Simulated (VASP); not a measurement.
**Br: single point with PBE**

Br:

```
CELL_PARAMETERS angstrom
0.00000 3.57427 3.57427
3.57427 0.00000 3.57427
3.57427 3.57427 0.00000
ATOMIC_POSITIONS crystal
Br 0.00000 0.00000 0.00000
Br 0.25000 0.25000 0.25000
```

- Program: VASP 6.6.1
- Task: single point
- Functional: PBE
- Potentials or basis: VASP PAW PBE potentials, release 64 (Br)
- Cutoff: 520 eV
- k mesh: 27 × 27 × 27
- Occupations: fermi-dirac, width 0.0612256 eV
- Spin: no spin polarisation

| Item | Value |
| --- | --- |
| Pressure | -0.8 GPa |
| Band gap on the k mesh | zero (bands 7 and 8 overlap by 1.05 eV) |

Levels at points of the mesh, in eV from the Fermi level:
| k point | band 3 | band 4 | band 5 | band 6 | band 7 | band 8 | band 9 | band 10 | band 11 | band 12 |
| --- | --- | --- | --- | --- | --- | --- | --- | --- | --- | --- |
| (0.00, 0.00, 0.00) | -2.43 | -2.43 | -2.43 | -0.75 | -0.75 | -0.75 | 5.31 | 9.24 | 9.24 | 10.53 |

It took 9.9 min on 1 thread of Intel Xeon 8481C, on a shared host, peak memory 0.68 GiB.
